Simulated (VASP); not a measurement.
**Fe: single point with LDA**

Crystal: Fe.

```
Fe
1.0
    -1.34982    1.34982    1.34982
     1.34982   -1.34982    1.34982
     1.34982    1.34982   -1.34982
Fe
1
Cartesian
  0.0000 0.0000 0.0000
```

```yaml
Program: VASP 6.6.1
Task: single point
Functional: LDA
Potentials_or_basis: VASP PAW LDA potentials, release 64 (Fe)
Cutoff: 600 eV
k_mesh: 16 × 16 × 16
Occupations: fermi-dirac, width 1 eV
Spin: no spin polarisation
```

* Pressure: 35.8 GPa
* Band gap on the k mesh: zero (band 4 reaches 8.79 eV, above the bottom of band 5 at 6.46 eV)

Levels at points of the mesh, in eV from the Fermi level:
```
           k point  band 2  band 3  band 4  band 5  band 6  band 7
(0.00, 0.00, 0.00)   -2.06   -2.06   -2.06   -0.11   -0.11   26.01
(0.50, 0.00, 0.00)   -3.52   -0.12    0.18    0.28    1.49    9.10
(0.50, 0.50, 0.50)   -5.29    1.13    1.13    1.13   10.79   10.79
```

It took 6.3 s on 1 thread of Intel(R) Xeon(R) 6975P-C (Granite Rapids), on a shared host, peak memory 0.13 GiB.

Caveat: the run has no spin polarisation. Spin polarisation is off, so any magnetic state and its effect on volume and gap are missing.
